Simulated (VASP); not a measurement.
# Tl2Sb2F11 (a cell with a defect) in VASP: molecular dynamics with PBE+D3(BJ)

Aim: the molecular dynamics of Tl2Sb2F11 (a cell with a defect) with PBE+D3(BJ).

Everything below comes from runs of VASP 6.6.1. Logs are shortened: lines on timing, memory, paths and dates and some standing lists are left out, and cuts for length are marked.

## 1. The cell of the first run

The cell holds a defect, 15 atoms: a = 6.928 Å, b = 6.928 Å, c = 6.928 Å, α = 68.97°, β = 68.97°, γ = 68.97°.

## 2. Molecular dynamics, PBE+D3(BJ)

INCAR

```
SYSTEM = Tl2Sb2F11
PREC = Normal
ENCUT = 440
EDIFF = 1E-5
ISMEAR = -1
SIGMA = 0.05
LREAL = .FALSE.
LASPH = .TRUE.
NELM = 120
ALGO = Normal
ISIF = 2
LWAVE = .FALSE.
LCHARG = .TRUE.
GGA = PE
IVDW = 12
NBANDS = 70
NELECT = 112.0
IBRION = 0
NSW = 40
POTIM = 3.0
TEBEG = 1120.0
TEEND = 1120.0
ISYM = 0
NELMIN = 4
RANDOM_SEED = 951246 0 0
MDALGO = 2
SMASS = 0
GGA_COMPAT = .FALSE.
MAXMIX = 40
```

KPOINTS

```
Automatic mesh
0
G
  2 2 2
  0 0 0
```

POSCAR

```
Tl2Sb2F11
1.0
   -3.9226990000     -2.2647710000      5.2421620000
    3.9226990000     -2.2647710000      5.2421620000
    0.0000000000      4.5295430000      5.2421620000
Tl Sb F
2 2 11
Direct
   -0.0063913200     -0.0117691500      0.0302790900
    0.5454192000      0.4848158200      0.5046024400
    0.2154335300      0.2748378800      0.2267117000
    0.7520715400      0.7349582300      0.7964557200
    0.1374660400      0.1936311000      0.5290761000
    0.1462204800      0.5762160900      0.1856858000
    0.2650905600      0.9959725900      0.2161802100
    0.2823858100      0.3500456100      0.8942621300
    0.9271515600      0.3438896800      0.1993329400
    0.5120582000      0.2447208300      0.1738230900
    0.7185888200      0.7704964900      0.0576738400
    0.6940010300     -0.0700872900      0.5419711100
    0.8262587600      0.5068065400      0.6879141200
    0.4588880400      0.7359226200      0.8554591000
    0.0276972300      0.7869596500      0.6876174100
```

Potentials or basis: VASP PAW PBE potentials, release 64 (Tl_d, Sb, F).

Run with:

```sh
$ cat potpaw_PBE.64/Tl_d/POTCAR potpaw_PBE.64/Sb/POTCAR potpaw_PBE.64/F/POTCAR > POTCAR
$ mpirun -np 1 vasp_std > vasp.out
```

OUTCAR:

```text
SYSTEM = Tl2Sb2F11
   PREC = Normal
   ENCUT = 440
   EDIFF = 1E-5
   ISMEAR = -1
   LREAL = .FALSE.
   LASPH = .TRUE.
   NELM = 120
   ISIF = 2
   GGA = PE
   IVDW = 12
   NELECT = 112.0
   IBRION = 0
   NSW = 40
   POTIM = 3.0
   TEBEG = 1120.0
   ISYM = 0
   NELMIN = 4
 IVDW          = 12

 ion  position               nearest neighbor table
   1  0.994  0.988  0.030-   6 2.62   7 2.66  11 2.75   9 2.92   3 3.71   4 3.82
   2  0.545  0.485  0.505-   8 2.71  13 2.75   9 2.83   4 3.94
   3  0.215  0.275  0.227-   7 1.86   5 1.89  10 1.90   6 1.90   9 1.94   8 2.08   1 3.71
   4  0.752  0.735  0.796-  13 1.82  11 1.83  12 1.87  15 1.90  14 1.92   1 3.82   2 3.94
   5  0.137  0.194  0.529-   3 1.89
   6  0.146  0.576  0.186-   3 1.90   1 2.62
   7  0.265  0.996  0.216-   3 1.86   1 2.66
   8  0.282  0.350  0.894-   3 2.08   2 2.71
   9  0.927  0.344  0.199-   3 1.94   2 2.83   1 2.92
  10  0.512  0.245  0.174-   3 1.90
  11  0.719  0.770  0.058-   4 1.83   1 2.75
  12  0.694  0.930  0.542-   4 1.87
  13  0.826  0.507  0.688-   4 1.82   2 2.75
  14  0.459  0.736  0.855-   4 1.92
  15  0.028  0.787  0.688-   4 1.90

IMPORTANT INFORMATION: All symmetrisations will be switched off!
NOSYMM: (Re-)initialisation of all symmetry stuff for point group C_1.

----------------------------------------------------------------------------------------

                                     Primitive cell

  volume of cell :     279.4287

  direct lattice vectors                    reciprocal lattice vectors
    -3.922699000 -2.264771000  5.242162000    -0.127463259 -0.073590947  0.063587001
     3.922699000 -2.264771000  5.242162000     0.127463259 -0.073590947  0.063587001
     0.000000000  4.529543000  5.242162000     0.000000000  0.147181894  0.063586986

  length of vectors
     6.927987988  6.927987988  6.927988324     0.160330336  0.160330336  0.160330330

  position of ions in fractional coordinates (direct lattice)
     0.993608680  0.988230850  0.030279090
     0.545419200  0.484815820  0.504602440
     0.215433530  0.274837880  0.226711700
     0.752071540  0.734958230  0.796455720
     0.137466040  0.193631100  0.529076100
     0.146220480  0.576216090  0.185685800
     0.265090560  0.995972590  0.216180210
     0.282385810  0.350045610  0.894262130
     0.927151560  0.343889680  0.199332940
     0.512058200  0.244720830  0.173823090
     0.718588820  0.770496490  0.057673840
     0.694001030  0.929912710  0.541971110
     0.826258760  0.506806540  0.687914120
     0.458888040  0.735922620  0.855459100
     0.027697230  0.786959650  0.687617410

  ion indices of the primitive-cell ions
   primitive index   ion index
                 1           1
                 2           2
                 3           3
                 4           4
[... 83 lines left out ...]
   IALGO  =     38    algorithm
   IMIX   =      4    mixing-type and parameters
     AMIX     =   0.40;   BMIX     =  1.00
     AMIX_MAG =   1.60;   BMIX_MAG =  1.00
  volume/ion in A,a.u.               =      18.63       125.71
  Fermi-wavevector in a.u.,A,eV,Ry     =   1.207046  2.280986 19.823145  1.456960
  Thomas-Fermi vector in A             =   2.342695
   LORBIT       =      0    0 simple, 1 ext, 2 COOP (PROOUT), +10 PAW based schemes
   GGA     = PE    functional components
   LHFCALC =     F    Hartree Fock is set to
   AEXX    =    0.0000 exact exchange contribution
   IVDW    =    12    specifies the selected vdW correction
   LEPSILON=     F    determine dielectric tensor
   LRPA    =     F    only Hartree local field effects (RPA)
 molecular dynamics for ions
 non-spin polarized calculation
  energy-cutoff  :      440.00
  volume of cell :      279.43
 maximum number of plane-waves:      5898
   NGX = 23   NGY = 23   NGZ = 23

--------------------------------------- Ionic step        1  -------------------------------------------

 number of electron     111.9999932 magnetization

 Free energy of the ion-electron system (eV)
  ---------------------------------------------------
  ext. energy  EPLUGINS =         0.00000000
  ---------------------------------------------------
  free energy    TOTEN  =       -65.53108667 eV

  energy without entropy =      -65.53108667  energy(sigma->0) =      -65.53108667

------------------------ aborting loop because EDIFF is reached ----------------------------------------

 Edisp (eV)   -1.80390

 E8    (eV) :    -0.7364
[... 170 lines left out ...]
  ENERGY OF THE ELECTRON-ION-THERMOSTAT SYSTEM (eV)
  ---------------------------------------------------
% ion-electron   TOTEN  =       -67.433231  see above
  kinetic energy EKIN   =         2.123548
  kin. lattice  EKIN_LAT=         0.000000  (temperature 1173.46 K)
  nose potential ES     =         0.005487
  nose kinetic   EPS    =         0.000361
  ---------------------------------------------------
  total energy   ETOTAL =       -65.303834 eV

 E-fermi :  -0.0955     XC(G=0):  -8.2679

 val. band max:       -0.6870952221   @ k =  -0.0000   0.5000   0.5000
 cond. band min:       0.5014585204   @ k =  -0.0000   0.5000  -0.0000
 fundamental gap:      1.1885537426
 Fermi energy:        -0.0955020689

 k-point     1 :       0.0000    0.0000    0.0000
  band No.  band energies     occupation
      1     -23.7589      2.00000
      2     -23.3153      2.00000
      3     -23.2031      2.00000
      4     -22.7061      2.00000
      5     -22.5309      2.00000
      6     -22.3443      2.00000
[... 557 lines left out ...]
     67       8.2889      0.00000
     68       8.4959      0.00000
 [bands above 68 left out]

[... ionic steps 4 to 37 ...]

--------------------------------------- Ionic step       38  -------------------------------------------

 number of electron     112.0000080 magnetization

------------------------ aborting loop because EDIFF is reached ----------------------------------------
[... 121 lines left out ...]
--------------------------------------- Ionic step       40  -------------------------------------------

 number of electron     111.9999814 magnetization

 Free energy of the ion-electron system (eV)
  ---------------------------------------------------
  ext. energy  EPLUGINS =         0.00000000
  ---------------------------------------------------
  free energy    TOTEN  =       -65.95561263 eV

  energy without entropy =      -65.95561263  energy(sigma->0) =      -65.95561263

 E-fermi :   0.0666     XC(G=0):  -8.2682

 val. band max:       -1.0401555156   @ k =  -0.0000   0.5000   0.5000
 cond. band min:       1.1834847638   @ k =   0.5000   0.5000  -0.0000
 fundamental gap:      2.2236402795
 Fermi energy:         0.0665808103

 k-point     1 :       0.0000    0.0000    0.0000
  band No.  band energies     occupation
      1     -23.6037      2.00000
      2     -23.0060      2.00000
      3     -22.9174      2.00000
      4     -22.8084      2.00000
      5     -22.6915      2.00000
      6     -22.2364      2.00000
[... 557 lines left out ...]
     67       8.2880      0.00000
     68       8.5304      0.00000
 [bands above 68 left out]

------------------------ aborting loop because EDIFF is reached ----------------------------------------

 Edisp (eV)   -1.85579

 E8    (eV) :    -0.7620
[... 44 lines left out ...]
  ENERGY OF THE ELECTRON-ION-THERMOSTAT SYSTEM (eV)
  ---------------------------------------------------
% ion-electron   TOTEN  =       -67.811399  see above
  kinetic energy EKIN   =         2.812617
  kin. lattice  EKIN_LAT=         0.000000  (temperature 1554.23 K)
  nose potential ES     =        -0.361772
  nose kinetic   EPS    =         0.048894
  ---------------------------------------------------
  total energy   ETOTAL =       -65.311660 eV
```

OSZICAR:

```text
N       E                     dE             d eps       ncg     rms          rms(c)
DAV:   1     0.859690374845E+03    0.85969E+03   -0.54183E+04  1128   0.129E+03
DAV:   2    -0.626541460793E+01   -0.86596E+03   -0.83295E+03  1338   0.344E+02
DAV:   3    -0.735247019268E+02   -0.67259E+02   -0.66719E+02  1272   0.100E+02
[... 311 lines left out ...]
DAV:   3    -0.659555580986E+02   -0.10053E-02   -0.27028E-03  1284   0.232E-01    0.571E-02
DAV:   4    -0.659555986278E+02   -0.40529E-04   -0.13438E-04  1198   0.602E-02    0.269E-02
DAV:   5    -0.659556093735E+02   -0.10746E-04   -0.15430E-05   756   0.251E-02    0.137E-02
DAV:   6    -0.659556126257E+02   -0.32522E-05   -0.87551E-06   650   0.192E-02
     40 T=  1554. E= -.65311660E+02 F= -.67811399E+02 E0= -.67811399E+02  EK= 0.28126E+01 SP= -.36E+00 SK= 0.49E-01
```

CONTCAR:

```text
Tl2Sb2F11
   1.00000000000000
    -3.9226990000000002   -2.2647710000000001    5.2421620000000004
     3.9226990000000002   -2.2647710000000001    5.2421620000000004
     0.0000000000000000    4.5295430000000003    5.2421620000000004
  Tl              Sb              F
     2     2    11
Direct
     1.0545039328007249    0.9892251131849596   -0.0283129353870117
     0.4894510497908551    0.4807342878500505    0.5134108987415571
[... 30 lines left out ...]
           1
   3.00000000000000
 -0.69826561E-01  0.21588812E-01  0.17251472E-01 -0.89246703E-01
  0.55581832E-01  0.98938970E+00  0.96984005E+00
  0.48747088E+00  0.48110675E+00  0.51346470E+00
  0.22555389E+00  0.26288582E+00  0.25222108E+00
  0.73759459E+00  0.75692661E+00  0.79853896E+00
  0.29895113E+00  0.65514146E-01  0.50685496E+00
  0.12578335E+00  0.53221335E+00  0.33949213E+00
[... 37 lines left out ...]
  0.00000000E+00  0.00000000E+00  0.00000000E+00
  0.00000000E+00  0.00000000E+00  0.00000000E+00
```

It took 23 min on 1 thread of Intel Xeon Platinum 8488C (Sapphire Rapids), shared host; peak memory 0.4 GiB.

Results:

```
Dispersion energy per atom : -0.124 eV
```

Caveat: the k points lie up to 0.50 Å⁻¹ apart; the cell carries a net charge on a neutralising background, which shifts energy and pressure; the cell is charged against a uniform background, so pressure and absolute levels hang on convention; spin-orbit coupling is left out, which moves the levels of the heavy elements.
